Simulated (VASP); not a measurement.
P, 4 atoms in the cell. The cell holds a sheet with vacuum, 4 atoms: a = 3.300 Å, b = 4.600 Å, c = 16.100 Å, α = 90.00°, β = 90.00°, γ = 90.00°. 

- Program: VASP 6.6.1
- Task: single point
- Functional: LDA
- Potentials or basis: VASP PAW LDA potentials, release 64 (P)
- Cutoff: 400 eV
- k mesh: 10 × 8 × 1
- Occupations: gaussian, width 0.03 eV
- Spin: no spin polarisation
- Dipole correction: yes
- Further INCAR settings: ALGO = Normal; EDIFF = 1e-06; NBANDS = 18; NELMDL = -8

Potentials or basis: VASP PAW LDA potentials, release 64 (P).

The run is started by

```sh
$ cat potpaw_LDA.64/P/POTCAR > POTCAR
$ mpirun -np 1 vasp_std > vasp.out
```

Hardware: 1 thread of Intel Xeon 8481C, on a shared host.

Problem. How long does it take, and how much memory?

Solution. Wall time 100 s on 1 thread of Intel Xeon 8481C, on a shared host, peak memory 0.23 GiB. Counts: scf iterations 24, k points 30.
